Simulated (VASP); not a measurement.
Set up this calculation in VASP 6.6.1, as the native input.

```yaml
Task: single point
Functional: LDA
Potentials_or_basis: VASP PAW LDA potentials, release 64 (Si)
Cutoff: 400 eV
k_mesh: 2 × 2 × 2
Occupations: fermi-dirac, width 0.02 eV
Spin: no spin polarisation
Dipole_correction: no
Further_INCAR_settings: ALGO = Normal; EDIFF = 1e-06; NBANDS = 48
```

The structure of Si (a cell with a defect) lies in POSCAR:

```
Si
1.0
    0.0000000000      5.4300000000      5.4300000000
    5.4300000000      0.0000000000      5.4300000000
    5.4300000000      5.4300000000      0.0000000000
Si
17
Direct
   -0.0037114180      0.0038046041      0.0035473297
    0.1261965930      0.1252814917      0.1245837017
   -0.0033775322      0.0034867403      0.4969130755
    0.1226638122      0.1310490792      0.6234313996
   -0.0032007366      0.4974642726      0.0029887661
    0.1226516575      0.6237337937      0.1308960405
   -0.0003378453      0.5002906998      0.5001595764
    0.1229159300      0.6234588398      0.6230041436
    0.4997522099      0.0003945672      0.0000339779
    0.6238111418      0.1252803867      0.1246755985
    0.5027755064      0.0034213628      0.4970112339
    0.6241151934      0.1251658379      0.6263844383
    0.5026522099      0.4974584715      0.0030221915
    0.6242836096      0.6266637201      0.1246406998
    0.5027974217      0.4973241252      0.4969546961
    0.6303948435      0.6234375691      0.6230963168
    0.2495110497      0.7505896869      0.7501359116
```

The input as run:

INCAR

```
SYSTEM = Si
  PREC = Accurate
  ENCUT = 400
  EDIFF = 1E-6
  ISMEAR = -1
  SIGMA = 0.02
  LREAL = .False.
  LASPH = .True.
  NELM = 120
  ALGO = Normal
  ISIF = 2
  LWAVE = .False.
  LCHARG = .False.
  GGA = CA
  NBANDS = 48
  GGA_COMPAT = .False.
```

KPOINTS

```
regular mesh
0
Gamma
  2 2 2
  0 0 0
```

Potentials or basis: VASP PAW LDA potentials, release 64 (Si).

The run is started by

```console
$ cat potpaw_LDA.64/Si/POTCAR > POTCAR
$ mpirun -np 1 vasp_std > vasp.out
```

Results of the run:

```yaml
Pressure: 1.7 GPa
Largest_force: 0.022 eV/Å
Band_gap_on_the_k_mesh: zero (band 34 reaches 6.81 eV, above the bottom of band 35 at 6.57 eV)
```

Caveat: the k points lie up to 0.50 Å⁻¹ apart.

Run time: 54 s on 1 thread of Intel(R) Xeon(R) 6975P-C (Granite Rapids), with other jobs on the host, peak memory 0.27 GiB.
